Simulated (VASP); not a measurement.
# Si2SnB3 in VASP: further runs

Runs on Si2SnB3. Level: PBE. Tasks: single point.

All numbers are computed with VASP 6.6.1; they aren't measurements. Logs are shortened: lines on timing, memory, paths and dates and some standing lists are left out, and cuts for length are marked.

## (1) The cell of the first run

The typed cell holds 6 atoms: a = 5.342 Å, b = 5.342 Å, c = 2.925 Å, α = 90.05°, β = 90.05°, γ = 79.16°.

The cell was generated, and may not be a known phase.

## (2) Single point, PBE

INCAR

```
PREC = Accurate
ENCUT = 520
EDIFF = 1E-7
ISMEAR = 0
SIGMA = 0.2
LREAL = F
LASPH = T
NELM = 100
ALGO = Normal
ISIF = 2
LWAVE = F
LCHARG = F
GGA = PE
NBANDS = 24
```

KPOINTS

```
regular mesh
0
Gamma
  3 3 5
```

POSCAR

```
Si2SnB3
1.0
    3.9594594472     -3.4039492881      1.1301075867
    3.9594594472      3.4039492881      1.1301075867
   -0.8059458013      0.0000000000      2.8121902231
Si Sn B
2 1 3
Direct
    0.0000000000      0.5000000000      0.5000000000
    0.5000000000      0.0000000000      0.5000000000
    0.5000000000      0.5000000000      0.0000000000
    0.8928330015      0.8928330015      0.4996458044
    0.1071669985      0.1071669985      0.5003541956
    0.0000000000      0.0000000000      0.0000000000
```

Potentials or basis: VASP PAW PBE potentials, release 64 (Si, Sn_d, B).

Launch:

```console
$ cat potpaw_PBE.64/Si/POTCAR potpaw_PBE.64/Sn_d/POTCAR potpaw_PBE.64/B/POTCAR > POTCAR
$ mpirun -np 1 vasp_std > vasp.out
```

OUTCAR:

```text
PREC = Accurate
   ENCUT = 520
   EDIFF = 1E-7
   ISMEAR = 0
   LREAL = F
   LASPH = T
   NELM = 100
   ISIF = 2
   GGA = PE

 ion  position               nearest neighbor table
   1  0.000  0.500  0.500-   4 2.07   5 2.07   3 3.04   3 3.04   3 3.05   3 3.05
   2  0.500  0.000  0.500-   4 2.07   5 2.07   3 3.04   3 3.04   3 3.05   3 3.05
   3  0.500  0.500  0.000-   1 3.04   2 3.04   2 3.04   1 3.04   2 3.05   1 3.05   1 3.05   2 3.05

   4  0.893  0.893  0.500-   6 1.71   6 1.71   5 1.77   1 2.07   2 2.07
   5  0.107  0.107  0.500-   6 1.71   6 1.71   4 1.77   2 2.07   1 2.07
   6  0.000  0.000  0.000-   4 1.71   5 1.71   5 1.71   4 1.71

  LATTYP: Found a base centered monoclinic cell.
 ALAT       =     8.2351593237
 B/A-ratio  =     0.8266869296
 C/A-ratio  =     0.3552329017
 COS(beta)  =    -0.0010819094

  Lattice vectors:

 A1 = (   3.9594594472,  -3.4039492881,   1.1301075867)
 A2 = (   3.9594594472,   3.4039492881,   1.1301075867)
 A3 = (  -0.8059458013,   0.0000000000,   2.8121902231)

Analysis of symmetry for initial positions (statically):
=====================================================================
 Subroutine PRICEL returns:
 Original cell was already a primitive cell.

 Routine SETGRP: Setting up the symmetry group for a
 base centered monoclinic supercell.

 Subroutine GETGRP returns: Found  4 space group operations
 (whereof  4 operations were pure point group operations)
 out of a pool of  4 trial point group operations.

The static configuration has the point symmetry C_2h.

Analysis of symmetry for dynamics (positions and initial velocities):
=====================================================================
 Subroutine PRICEL returns:
 Original cell was already a primitive cell.

 Routine SETGRP: Setting up the symmetry group for a
 base centered monoclinic supercell.

 Subroutine GETGRP returns: Found  4 space group operations
 (whereof  4 operations were pure point group operations)
 out of a pool of  4 trial point group operations.

The dynamic configuration has the point symmetry C_2h.

 Subroutine INISYM returns: Found  4 space group operations
 (whereof  4 operations are pure point group operations),
 and found     1 'primitive' translations

----------------------------------------------------------------------------------------

                                     Primitive cell

  volume of cell :      82.0049

  direct lattice vectors                    reciprocal lattice vectors
     3.959459447 -3.403949288  1.130107587     0.116731416 -0.146888205  0.033454065
     3.959459447  3.403949288  1.130107587     0.116731416  0.146888205  0.033454065
    -0.805945801  0.000000000  2.812190223    -0.093819442  0.000000000  0.328707001

  length of vectors
     5.342408916  5.342408916  2.925399543     0.190582115  0.190582115  0.341833849

  position of ions in fractional coordinates (direct lattice)
     0.000000000  0.500000000  0.500000000
     0.500000000  0.000000000  0.500000000
     0.500000000  0.500000000  0.000000000
     0.892833002  0.892833002  0.499645804
     0.107166998  0.107166998  0.500354196
     0.000000000  0.000000000  0.000000000

  ion indices of the primitive-cell ions
   primitive index   ion index
                 1           1
                 2           2
                 3           3
                 4           4
                 5           5
                 6           6

----------------------------------------------------------------------------------------

 KPOINTS: regular mesh

Automatic generation of k-mesh.
 Grid dimensions read from file:
 generate k-points for:    3    3    5

 Generating k-lattice:

  Cartesian coordinates                     Fractional coordinates (reciprocal lattice)
     0.038910472 -0.048962735  0.011151355     0.333333333  0.000000000  0.000000000
     0.038910472  0.048962735  0.011151355     0.000000000  0.333333333  0.000000000
    -0.018763888  0.000000000  0.065741400     0.000000000  0.000000000  0.200000000

  Length of vectors
     0.063527372  0.063527372  0.068366770

  Shift w.r.t. Gamma in fractional coordinates (k-lattice)
     0.000000000  0.000000000  0.000000000

 Subroutine IBZKPT returns following result:
 ===========================================

 Found     16 irreducible k-points:

 Following reciprocal coordinates:
            Coordinates               Weight
  0.000000  0.000000  0.000000      1.000000
  0.333333  0.000000  0.000000      4.000000
  0.333333  0.333333  0.000000      2.000000
 -0.333333  0.333333  0.000000      2.000000
  0.000000  0.000000  0.200000      2.000000
  0.333333  0.000000  0.200000      4.000000
[... 8 lines left out ...]
 -0.333333  0.333333  0.400000      4.000000
 -0.333333 -0.333333  0.400000      2.000000
   k-points           NKPTS =     16   k-points in BZ     NKDIM =     16   number of bands    NBANDS=     24
   number of dos      NEDOS =    301   number of ions     NIONS =      6
   total plane-waves  NPLWV =  38400
   dimension x,y,z NGX =    40 NGY =   40 NGZ =   24
   dimension x,y,z NGXF=    80 NGYF=   80 NGZF=   48
   ions per type =               2   1   3
   NGX,Y,Z   is equivalent  to a cutoff of  12.45, 12.45, 13.64 a.u.
   NGXF,Y,Z  is equivalent  to a cutoff of  24.89, 24.89, 27.28 a.u.
 SYSTEM =  unknown system
   PREC   = accura    normal or accurate (medium, high low for compatibility)
   ISTART =      0    job   : 0-new  1-cont  2-samecut
   ICHARG =      2    charge: 1-file 2-atom 10-const
   ISPIN  =      1    spin polarized calculation?
   LNONCOLLINEAR =      F non collinear calculations
   LSORBIT =      F    spin-orbit coupling
   LASPH  =      T    aspherical Exc in radial PAW
   ENCUT  =  520.0 eV  38.22 Ry    6.18 a.u.   9.93  9.93  5.44*2*pi/ulx,y,z
   NELM   =    100;   NELMIN=  2; NELMDL= -5     # of ELM steps
   EDIFF  = 0.1E-06   stopping-criterion for ELM
   LREAL  =      F    real-space projection
   EDIFFG = 0.1E-05   stopping-criterion for IOM
   NSW    =      0    number of steps for IOM
   IBRION =     -1    ionic relax: 0-MD 1-quasi-New 2-CG
   NFREE  =      0    steps in history (QN), initial steepest desc. (CG)
   ISIF   =      2    stress and relaxation
   ISYM   =      2    0-nonsym 1-usesym 2-fastsym
   POTIM  = 0.5000    time-step for ionic-motion
   TEBEG  =    0.0;   TEEND  =   0.0 temperature during run
   PSTRESS=    0.0 pullay stress
   NELECT =      31.0000    total number of electrons
   NUPDOWN=      -1.0000    fix difference up-down
   EMIN   =  10.00;   EMAX   =-10.00  energy-range for DOS
   EFERMI =   0.00;   METHOD = LEGACY
   ISMEAR =     0;   SIGMA  =   0.20  broadening in eV -4-tet -1-fermi 0-gaus
   EFERMI_NEDOS =   21; number of points for ismear=-14 and -15
   IALGO  =     38    algorithm
   IMIX   =      4    mixing-type and parameters
     AMIX     =   0.40;   BMIX     =  1.00
     AMIX_MAG =   1.60;   BMIX_MAG =  1.00
  volume/ion in A,a.u.               =      13.67        92.23
  Fermi-wavevector in a.u.,A,eV,Ry     =   1.183719  2.236905 19.064365  1.401191
  Thomas-Fermi vector in A             =   2.319948
   LORBIT       =      0    0 simple, 1 ext, 2 COOP (PROOUT), +10 PAW based schemes
   GGA     = PE    functional components
   LHFCALC =     F    Hartree Fock is set to
   AEXX    =    0.0000 exact exchange contribution
   IVDW    =     0    specifies the selected vdW correction
   LEPSILON=     F    determine dielectric tensor
   LRPA    =     F    only Hartree local field effects (RPA)
 non-spin polarized calculation
 Gauss-broadening in eV      SIGMA  =   0.20
  energy-cutoff  :      520.00
  volume of cell :       82.00
 maximum number of plane-waves:      2225
   NGX = 19   NGY = 19   NGZ = 11

 number of electron      30.9999993 magnetization

 Free energy of the ion-electron system (eV)
  ---------------------------------------------------
  ext. energy  EPLUGINS =         0.00000000
  ---------------------------------------------------
  free energy    TOTEN  =       -32.03991701 eV

  energy without entropy =      -31.99729172  energy(sigma->0) =      -32.01860437

 E-fermi :   7.6999     XC(G=0): -10.8154

 val. band max:        7.6653425444   @ k =  -0.3333   0.3333   0.2000
 cond. band min:       7.7022175387   @ k =  -0.3333  -0.0000   0.4000
 fundamental gap:      0.0368749943
 Fermi energy:         7.6998926880

 k-point     1 :       0.0000    0.0000    0.0000
  band No.  band energies     occupation
      1     -14.1137      2.00000
      2     -13.7717      2.00000
      3     -13.7526      2.00000
      4     -13.7203      2.00000
      5     -13.7116      2.00000
      6      -6.0685      2.00000
[... 16 lines left out ...]
     23      13.8951      0.00000
     24      14.9614      0.00000

 k-point     2 :       0.3333    0.0000    0.0000
  band No.  band energies     occupation
      1     -14.1134      2.00000
      2     -13.7695      2.00000
      3     -13.7529      2.00000
      4     -13.7203      2.00000
      5     -13.7116      2.00000
      6      -5.7136      2.00000
[... 16 lines left out ...]
     23      14.2159      0.00000
     24      14.3710      0.00000

 k-point     3 :       0.3333    0.3333    0.0000
  band No.  band energies     occupation
      1     -14.1132      2.00000
      2     -13.7672      2.00000
      3     -13.7536      2.00000
      4     -13.7203      2.00000
      5     -13.7117      2.00000
      6      -5.4722      2.00000
[... 16 lines left out ...]
     23      14.2348      0.00000
     24      14.4064      0.00000
[... 298 lines left out ...]
 k-point    15 :      -0.3333    0.3333    0.4000
  band No.  band energies     occupation
      1     -13.8963      2.00000
      2     -13.8926      2.00000
      3     -13.7424      2.00000
      4     -13.7329      2.00000
      5     -13.6530      2.00000
      6      -3.6235      2.00000
[... 16 lines left out ...]
     23      12.9239      0.00000
     24      14.2201      0.00000

 k-point    16 :      -0.3333   -0.3333    0.4000
  band No.  band energies     occupation
      1     -13.8962      2.00000
      2     -13.8926      2.00000
      3     -13.7424      2.00000
      4     -13.7329      2.00000
      5     -13.6530      2.00000
      6      -3.6698      2.00000
[... 16 lines left out ...]
     23      12.9827      0.00000
     24      13.4222      0.00000

------------------------ aborting loop because EDIFF is reached ----------------------------------------

  FORCE on cell =-STRESS in cart. coord.  units (eV):
  Direction    XX          YY          ZZ          XY          YZ          ZX
  --------------------------------------------------------------------------------------
  -------------------------------------------------------------------------------------
  Total        0.0701636      0.0589610     -0.0283643      0.0000000      0.0000000      0.0504537
  in kB        1.3708265      1.1519539     -0.5541695      0.0000000      0.0000000      0.9857428
  external PRESSURE =       0.6562037 kB  Pullay stress =       0.0000000 kB

 VOLUME and BASIS-vectors are now :
 -----------------------------------------------------------------------------
  energy-cutoff  :      520.00
  volume of cell :       82.00
      direct lattice vectors                 reciprocal lattice vectors
     3.959459447 -3.403949288  1.130107587     0.116731416 -0.146888205  0.033454065
     3.959459447  3.403949288  1.130107587     0.116731416  0.146888205  0.033454065
    -0.805945801  0.000000000  2.812190223    -0.093819442  0.000000000  0.328707001

 POSITION                                       TOTAL-FORCE (eV/Angst)
 -----------------------------------------------------------------------------------
      1.57676      1.70197      1.97115         0.000000      0.000000     -0.000000
      1.57676     -1.70197      1.97115         0.000000     -0.000000     -0.000000
      3.95946      0.00000      1.13011         0.000000      0.000000     -0.000000
      6.66758      0.00000      3.42309        -0.004519      0.000000      0.003857
      0.44539      0.00000      1.64931         0.004519      0.000000     -0.003857
      0.00000      0.00000      0.00000        -0.000000      0.000000     -0.000000
 -----------------------------------------------------------------------------------
    total drift:                                0.000000      0.000000     -0.000000

  FREE ENERGIE OF THE ION-ELECTRON SYSTEM (eV)
  ---------------------------------------------------
  free  energy   TOTEN  =       -32.0399170143 eV

  energy  without entropy=      -31.9972917176  energy(sigma->0) =      -32.01860437
```

It took 19 s on 1 thread of AMD EPYC 9R45 (Zen 5), shared host; peak memory 0.17 GiB.

What came out:

* Free energy: -32.0399 eV
* Pressure: 0.1 GPa
* Largest force: 0.006 eV/Å
* Band gap on the k mesh: zero (an odd number of electrons rules out a gap without spin polarisation)

Forces on the atoms (eV/Å):
```
Si   0.000  0.000  0.000
Si   0.000  0.000  0.000
Sn   0.000  0.000  0.000
B   -0.005  0.000  0.004
B    0.005  0.000 -0.004
B    0.000  0.000  0.000
```

Caveat: the k points lie up to 0.43 Å⁻¹ apart, too coarse for converged energies and pressures of a metal; spin-orbit coupling is left out, which moves the levels of the heavy elements; an odd number of electrons without spin polarisation forces a metal; a magnetic or distorted state may lie lower.

(Continued in part 2 of 2.)

The gap in the log of VASP goes by the Fermi energy; the results here count the filled bands.